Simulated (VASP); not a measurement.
**As2Se: single point with PBE**

As2Se:

```
As Se
1.0
     3.64183    0.00000    0.00000
     0.00000    3.64183    0.00000
     0.00000    0.00000    5.19951
As Se
2 1
Direct
  0.50000 0.00000 0.88736
  0.00000 0.50000 0.11264
  0.00000 0.00000 0.50000
```

The cell was generated, and may not be a known phase.

```
Program                : VASP 6.6.1
Task                   : single point
Functional             : PBE
Potentials or basis    : VASP PAW PBE potentials, release 64 (As, Se)
Cutoff                 : 520 eV
k mesh                 : 4 × 4 × 4
Occupations            : gaussian, width 0.1 eV
Spin                   : no spin polarisation
Dipole correction      : no
Further INCAR settings : ALGO = Normal; EDIFF = 1e-06; NBANDS = 15
```

```
Pressure               : 0.1 GPa
Largest force          : 0.006 eV/Å
Band gap on the k mesh : zero (bands 8 and 9 overlap by 1.46 eV)
```

Forces in eV/Å, atoms in the order of the input:
```
As   0.000  0.000  0.006
As   0.000  0.000 -0.006
Se   0.000  0.000  0.000
```

Levels at points of the mesh, in eV from the Fermi level:
```
           k point  band 5  band 6  band 7  band 8  band 9  band 10  band 11  band 12
(0.00, 0.00, 0.00)   -3.25   -3.06    0.17    0.27    0.27     2.69     2.94     2.94
(0.50, 0.00, 0.00)   -4.26   -2.80   -2.04    0.22    1.24     1.76     2.61     2.92
(0.50, 0.50, 0.00)   -4.54   -4.00   -3.40   -3.40   -0.43    -0.43     1.51     4.63
(0.00, 0.00, 0.50)   -2.40   -2.40   -1.66   -1.66   -0.44     0.98     4.65     4.65
(0.50, 0.00, 0.50)   -2.53   -1.85   -1.67    0.29    0.33     0.74     2.43     3.97
(0.50, 0.50, 0.50)   -5.09   -4.60   -4.60    0.23    0.61     2.32     2.32     2.79
```

Run time: 18 s on 1 thread of AMD EPYC 7R13 Processor (Zen 3), on a shared host, peak memory 0.15 GiB.

Caveat: the k points lie up to 0.43 Å⁻¹ apart, too coarse for converged energies and pressures of a metal.
